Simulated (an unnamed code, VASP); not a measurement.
## One calculation of GaP, two programs

```
CELL_PARAMETERS angstrom
0.02122 2.68997 2.66875
2.68997 0.02122 2.66875
2.71120 2.71120 0.00000
ATOMIC_POSITIONS crystal
Ga 0.00120 0.00120 0.99880
P 0.24880 0.24880 0.25120
```

Alike in both runs: task single point; functional LDA; k mesh 8 × 8 × 8; no spin polarisation.

|  | VASP | unnamed code |
| --- | --- | --- |
| version | VASP 6.6.1 | unnamed code |
| potentials or method | VASP PAW LDA potentials, release 64 (Ga_d, P) | scalar-relativistic, plane waves, PAW |
| plane-wave cutoff (eV) | 500 | 420 |
| occupations | gaussian, width 0.01 eV | fixed |
| valence electrons in the cell | 18 | 18 |

The unnamed code gave:

* gap on the k mesh at the Fermi level (eV): 1.25
* least direct gap on the mesh (eV): 1.94

**Question.** Which values does VASP return?

**Answer.** gap on the k mesh at the Fermi level (eV): 1.24; least direct gap on the mesh (eV): 1.96.

The unnamed code warns that its potentials were made for another functional, while VASP's fit it. LDA's correlation is that of Perdew and Zunger in VASP and of Perdew and Wang (1992) in the unnamed code.

How long it took:

- unnamed code: 1.3 s of wall time on 4 threads of an Intel Xeon 6975P-C (Granite Rapids), started by `dft run input.yaml --threads 4 --pin off --max-ram 10240MiB --backend cpu --events-out ev --progress --plain --runs-dir out`.

Each run was timed once on a host shared with other jobs, which can slow it. A time includes anything else that the run computed. The unnamed code was a development build.
